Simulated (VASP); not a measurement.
# AlB3P4 (P6mm) in VASP: single point with PBE

Aim: the single point of AlB3P4 with PBE.

All numbers are computed with VASP 6.6.1; they aren't measurements. Logs are shortened: lines on timing, memory, paths and dates and some standing lists are left out, and cuts for length are marked.

### Step 1. The cell of the first run

It takes space group P6mm (No. 183, hexagonal). Conventional cell: a = 4.777 Å, b = 4.777 Å, c = 5.498 Å, α = 90.00°, β = 90.00°, γ = 120.00°. Within 3.2 Å of Al (site symmetry 6mm) lie 8 P at 2.33 to 3.16 Å. B (site symmetry 2mm) has 3 P at 1.95 to 2.43 Å and 4 B at 2.39 Å within 2.6 Å. Within 2.6 Å of P (site symmetry 2mm) lie 1 B at 1.95 Å and 4 P at 2.39 Å and 2 Al at 2.52 Å. Within 3.2 Å of P (site symmetry 6mm) lie 2 Al at 2.33 to 3.16 Å and 6 B at 2.43 Å.

The cell was generated, and may not be a known phase.

### Step 2. Single point, PBE

File INCAR:

```
PREC = Accurate
ENCUT = 500
EDIFF = 1E-6
ISMEAR = 0
SIGMA = 0.2
LREAL = F
LASPH = T
NELM = 120
ALGO = Normal
ISIF = 2
LWAVE = F
LCHARG = F
GGA = PE
NBANDS = 26
GGA_COMPAT = F
```

File KPOINTS:

```
regular mesh
0
Gamma
  4 4 3
```

File POSCAR:

```
AlB3P4
1.0
    4.7772146664     -0.0000000028      0.0000000000
   -2.3886073308      4.1371892618      0.0000000000
    0.0000000000      0.0000000000      5.4977010816
Al B P
1 3 4
Direct
    0.0000000000      0.0000000000      0.5135441890
    0.5000000000      0.0000000000      0.0114498571
    0.0000000000      0.5000000000      0.0114498571
    0.5000000000      0.5000000000      0.0114498571
    0.5000000000      0.0000000000      0.6568260444
    0.0000000000      0.5000000000      0.6568260444
    0.5000000000      0.5000000000      0.6568260444
    0.0000000000      0.0000000000      1.0891569365
```

Potentials or basis: VASP PAW PBE potentials, release 64 (Al, B, P).

Command:

```bash
$ cat potpaw_PBE.64/Al/POTCAR potpaw_PBE.64/B/POTCAR potpaw_PBE.64/P/POTCAR > POTCAR
$ mpirun -np 1 vasp_std > vasp.out
```

OUTCAR:

```text
PREC = Accurate
   ENCUT = 500
   EDIFF = 1E-6
   ISMEAR = 0
   LREAL = F
   LASPH = T
   NELM = 120
   ISIF = 2
   GGA = PE

 ion  position               nearest neighbor table
   1  0.000  0.000  0.514-   8 2.33   7 2.52   7 2.52   6 2.52   6 2.52   5 2.52   5 2.52
   2  0.500  0.000  0.011-   5 1.95   8 2.43   8 2.43
   3  0.000  0.500  0.011-   6 1.95   8 2.43   8 2.43
   4  0.500  0.500  0.011-   7 1.95   8 2.43   8 2.43
   5  0.500  0.000  0.657-   2 1.95   6 2.39   6 2.39   7 2.39   7 2.39   1 2.52   1 2.52
   6  0.000  0.500  0.657-   3 1.95   5 2.39   5 2.39   7 2.39   7 2.39   1 2.52   1 2.52
   7  0.500  0.500  0.657-   4 1.95   5 2.39   5 2.39   6 2.39   6 2.39   1 2.52   1 2.52
   8  0.000  0.000  0.089-   1 2.33   4 2.43   4 2.43   3 2.43   3 2.43   2 2.43   2 2.43

  LATTYP: Found a hexagonal cell.
 ALAT       =     4.7772146664
 C/A-ratio  =     1.1508172577

  Lattice vectors:

 A1 = (   4.7772146664,  -0.0000000028,   0.0000000000)
 A2 = (  -2.3886073308,   4.1371892618,   0.0000000000)
 A3 = (   0.0000000000,   0.0000000000,   5.4977010816)

Analysis of symmetry for initial positions (statically):
=====================================================================
 Subroutine PRICEL returns:
 Original cell was already a primitive cell.

 Routine SETGRP: Setting up the symmetry group for a
 hexagonal supercell.

 Subroutine GETGRP returns: Found 12 space group operations
 (whereof 12 operations were pure point group operations)
 out of a pool of 24 trial point group operations.

The static configuration has the point symmetry C_6v.

Analysis of symmetry for dynamics (positions and initial velocities):
=====================================================================
 Subroutine PRICEL returns:
 Original cell was already a primitive cell.

 Routine SETGRP: Setting up the symmetry group for a
 hexagonal supercell.

 Subroutine GETGRP returns: Found 12 space group operations
 (whereof 12 operations were pure point group operations)
 out of a pool of 24 trial point group operations.

The dynamic configuration has the point symmetry C_6v.

 Subroutine INISYM returns: Found 12 space group operations
 (whereof 12 operations are pure point group operations),
 and found     1 'primitive' translations

----------------------------------------------------------------------------------------

                                     Primitive cell

  volume of cell :     108.6579

  direct lattice vectors                    reciprocal lattice vectors
     4.777214666 -0.000000003  0.000000000     0.209326997  0.120854998  0.000000000
    -2.388607331  4.137189262  0.000000000     0.000000000  0.241709996  0.000000000
     0.000000000  0.000000000  5.497701082     0.000000000  0.000000000  0.181894211

  length of vectors
     4.777214666  4.777214666  5.497701082     0.241709996  0.241709996  0.181894211

  position of ions in fractional coordinates (direct lattice)
     0.000000000  0.000000000  0.513544189
     0.500000000  0.000000000  0.011449857
     1.000000000  0.500000000  0.011449857
     0.500000000  0.500000000  0.011449857
     0.500000000  0.000000000  0.656826044
     1.000000000  0.500000000  0.656826044
     0.500000000  0.500000000  0.656826044
     0.000000000  0.000000000  0.089156936

  ion indices of the primitive-cell ions
   primitive index   ion index
                 1           1
                 2           2
                 3           3
                 4           4
                 5           5
                 6           6
                 7           7
                 8           8

----------------------------------------------------------------------------------------

 KPOINTS: regular mesh

Automatic generation of k-mesh.
 Grid dimensions read from file:
 generate k-points for:    4    4    3

 Generating k-lattice:

  Cartesian coordinates                     Fractional coordinates (reciprocal lattice)
     0.052331749  0.030213749  0.000000000     0.250000000 -0.000000000  0.000000000
     0.000000000  0.060427499  0.000000000     0.000000000  0.250000000  0.000000000
     0.000000000  0.000000000  0.060631404     0.000000000  0.000000000  0.333333333

  Length of vectors
     0.060427499  0.060427499  0.060631404

  Shift w.r.t. Gamma in fractional coordinates (k-lattice)
     0.000000000  0.000000000  0.000000000

 Subroutine IBZKPT returns following result:
 ===========================================

 Found      8 irreducible k-points:

 Following reciprocal coordinates:
            Coordinates               Weight
  0.000000  0.000000  0.000000      1.000000
  0.250000  0.000000  0.000000      6.000000
  0.500000  0.000000  0.000000      3.000000
  0.250000  0.250000  0.000000      6.000000
  0.000000  0.000000  0.333333      2.000000
  0.250000  0.000000  0.333333     12.000000
  0.500000  0.000000  0.333333      6.000000
  0.250000  0.250000  0.333333     12.000000
   k-points           NKPTS =      8   k-points in BZ     NKDIM =      8   number of bands    NBANDS=     26
   number of dos      NEDOS =    301   number of ions     NIONS =      8
   total plane-waves  NPLWV =  51840
   dimension x,y,z NGX =    36 NGY =   36 NGZ =   40
   dimension x,y,z NGXF=    72 NGYF=   72 NGZF=   80
   ions per type =               1   3   4
   NGX,Y,Z   is equivalent  to a cutoff of  12.53, 12.53, 12.10 a.u.
   NGXF,Y,Z  is equivalent  to a cutoff of  25.06, 25.06, 24.19 a.u.
 SYSTEM =  unknown system
   PREC   = accura    normal or accurate (medium, high low for compatibility)
   ISTART =      0    job   : 0-new  1-cont  2-samecut
   ICHARG =      2    charge: 1-file 2-atom 10-const
   ISPIN  =      1    spin polarized calculation?
   LNONCOLLINEAR =      F non collinear calculations
   LSORBIT =      F    spin-orbit coupling
   LASPH  =      T    aspherical Exc in radial PAW
   ENCUT  =  500.0 eV  36.75 Ry    6.06 a.u.   8.71  8.71 10.02*2*pi/ulx,y,z
   NELM   =    120;   NELMIN=  2; NELMDL= -5     # of ELM steps
   EDIFF  = 0.1E-05   stopping-criterion for ELM
   LREAL  =      F    real-space projection
   EDIFFG = 0.1E-04   stopping-criterion for IOM
   NSW    =      0    number of steps for IOM
   IBRION =     -1    ionic relax: 0-MD 1-quasi-New 2-CG
   NFREE  =      0    steps in history (QN), initial steepest desc. (CG)
   ISIF   =      2    stress and relaxation
   ISYM   =      2    0-nonsym 1-usesym 2-fastsym
   POTIM  = 0.5000    time-step for ionic-motion
   TEBEG  =    0.0;   TEEND  =   0.0 temperature during run
   PSTRESS=    0.0 pullay stress
   NELECT =      32.0000    total number of electrons
   NUPDOWN=      -1.0000    fix difference up-down
   EMIN   =  10.00;   EMAX   =-10.00  energy-range for DOS
   EFERMI =   0.00;   METHOD = LEGACY
   ISMEAR =     0;   SIGMA  =   0.20  broadening in eV -4-tet -1-fermi 0-gaus
   EFERMI_NEDOS =   21; number of points for ismear=-14 and -15
   IALGO  =     38    algorithm
   IMIX   =      4    mixing-type and parameters
     AMIX     =   0.40;   BMIX     =  1.00
     AMIX_MAG =   1.60;   BMIX_MAG =  1.00
  volume/ion in A,a.u.               =      13.58        91.66
  Fermi-wavevector in a.u.,A,eV,Ry     =   1.089192  2.058274 16.141122  1.186339
  Thomas-Fermi vector in A             =   2.225390
   LORBIT       =      0    0 simple, 1 ext, 2 COOP (PROOUT), +10 PAW based schemes
   GGA     = PE    functional components
   LHFCALC =     F    Hartree Fock is set to
   AEXX    =    0.0000 exact exchange contribution
   IVDW    =     0    specifies the selected vdW correction
   LEPSILON=     F    determine dielectric tensor
   LRPA    =     F    only Hartree local field effects (RPA)
 non-spin polarized calculation
 Gauss-broadening in eV      SIGMA  =   0.20
  energy-cutoff  :      500.00
  volume of cell :      108.66
 maximum number of plane-waves:      2764
 NGX is ok and might be reduce to    36

 number of electron      32.0000000 magnetization

 Free energy of the ion-electron system (eV)
  ---------------------------------------------------
  ext. energy  EPLUGINS =         0.00000000
  ---------------------------------------------------
  free energy    TOTEN  =       -38.50497106 eV

  energy without entropy =      -38.42567952  energy(sigma->0) =      -38.46532529

 E-fermi :   7.3031     XC(G=0): -10.5993

 val. band max:        7.1653694270   @ k =   0.2500   0.0000   0.0000
 cond. band min:       7.3273559296   @ k =   0.2500   0.0000   0.3333
 fundamental gap:      0.1619865026
 Fermi energy:         7.3030964854

 k-point     1 :       0.0000    0.0000    0.0000
  band No.  band energies     occupation
      1      -8.7834      2.00000
      2      -4.4586      2.00000
      3      -1.8802      2.00000
      4      -1.8802      2.00000
      5      -1.3916      2.00000
      6      -1.2029      2.00000
[... 18 lines left out ...]
     25      13.6021      0.00000
     26      14.6823      0.00000

 k-point     2 :       0.2500    0.0000    0.0000
  band No.  band energies     occupation
      1      -8.3154      2.00000
      2      -4.6196      2.00000
      3      -4.0125      2.00000
      4      -2.5387      2.00000
      5      -1.5926      2.00000
      6      -0.0252      2.00000
[... 18 lines left out ...]
     25      12.8369      0.00000
     26      13.0893      0.00000

 k-point     3 :       0.5000    0.0000    0.0000
  band No.  band energies     occupation
      1      -7.2733      2.00000
      2      -6.3906      2.00000
      3      -3.8570      2.00000
      4      -2.9336      2.00000
      5      -1.4339      2.00000
      6      -0.8100      2.00000
[... 108 lines left out ...]
 k-point     7 :       0.5000    0.0000    0.3333
  band No.  band energies     occupation
      1      -7.2262      2.00000
      2      -6.2352      2.00000
      3      -4.1528      2.00000
      4      -2.8639      2.00000
      5      -1.9531      2.00000
      6      -1.0714      2.00000
[... 18 lines left out ...]
     25      11.8137      0.00000
     26      12.3552      0.00000

 k-point     8 :       0.2500    0.2500    0.3333
  band No.  band energies     occupation
      1      -7.3547      2.00000
      2      -5.7368      2.00000
      3      -4.6690      2.00000
      4      -3.3333      2.00000
      5      -1.4750      2.00000
      6      -0.6068      2.00000
[... 18 lines left out ...]
     25      11.3603      0.00000
     26      12.3246      0.00000

------------------------ aborting loop because EDIFF is reached ----------------------------------------

  FORCE on cell =-STRESS in cart. coord.  units (eV):
  Direction    XX          YY          ZZ          XY          YZ          ZX
  --------------------------------------------------------------------------------------
  -------------------------------------------------------------------------------------
  Total        0.0389308      0.0389308     -0.1565237     -0.0000000      0.0000000      0.0000000
  in kB        0.5740409      0.5740409     -2.3079665     -0.0000000      0.0000000      0.0000000
  external PRESSURE =      -0.3866282 kB  Pullay stress =       0.0000000 kB

 VOLUME and BASIS-vectors are now :
 -----------------------------------------------------------------------------
  energy-cutoff  :      500.00
  volume of cell :      108.66
      direct lattice vectors                 reciprocal lattice vectors
     4.777214666 -0.000000003  0.000000000     0.209326997  0.120854998  0.000000000
    -2.388607331  4.137189262  0.000000000     0.000000000  0.241709996  0.000000000
     0.000000000  0.000000000  5.497701082     0.000000000  0.000000000  0.181894211

 POSITION                                       TOTAL-FORCE (eV/Angst)
 -----------------------------------------------------------------------------------
      0.00000      0.00000      2.82331         0.000000      0.000000      0.031845
      2.38861     -0.00000      0.06295        -0.000000     -0.000000     -0.020303
     -1.19430      2.06859      0.06295         0.000000      0.000000     -0.020303
      1.19430      2.06859      0.06295         0.000000      0.000000     -0.020303
      2.38861     -0.00000      3.61103         0.000000     -0.000000      0.017665
     -1.19430      2.06859      3.61103        -0.000000      0.000000      0.017665
      1.19430      2.06859      3.61103        -0.000000      0.000000      0.017665
      0.00000      0.00000      0.49016        -0.000000     -0.000000     -0.023930
 -----------------------------------------------------------------------------------
    total drift:                               -0.000000     -0.000000      0.000344

  FREE ENERGIE OF THE ION-ELECTRON SYSTEM (eV)
  ---------------------------------------------------
  free  energy   TOTEN  =       -38.5049710573 eV

  energy  without entropy=      -38.4256795193  energy(sigma->0) =      -38.46532529
```

Run time: 67 s. Hardware: 1 thread of AMD EPYC, shared host; peak memory 0.18 GiB.

What came out:

| Property | Result |
| --- | --- |
| Free energy | -38.5050 eV |
| Pressure | 0.0 GPa |
| Largest force | 0.032 eV/Å |
| Band gap on the k mesh | zero (bands 16 and 17 overlap by 0.64 eV) |

Forces on the atoms (eV/Å):
```
Al   0.000  0.000  0.032
B    0.000  0.000 -0.020
B    0.000  0.000 -0.020
B    0.000  0.000 -0.020
P    0.000  0.000  0.018
P    0.000  0.000  0.018
P    0.000  0.000  0.018
P    0.000  0.000 -0.024
```

Levels at points of the mesh, in eV from the Fermi level:
| k point | band 12 | band 13 | band 14 | band 15 | band 16 | band 17 | band 18 | band 19 | band 20 | band 21 |
| --- | --- | --- | --- | --- | --- | --- | --- | --- | --- | --- |
| (0.00, 0.00, 0.00) | -3.37 | -3.37 | -3.33 | -2.26 | -1.52 | -0.62 | -0.62 | 1.81 | 1.81 | 3.45 |
| (0.50, 0.00, 0.00) | -2.36 | -2.13 | -1.55 | -1.32 | -0.69 | 1.15 | 1.53 | 1.60 | 2.12 | 3.21 |

Caveat: the k points lie up to 0.38 Å⁻¹ apart, too coarse for converged energies and pressures of a metal; semilocal functionals underestimate gaps, and a narrow one can read as zero.

The gap in the log of VASP goes by the Fermi energy; the results here count the filled bands.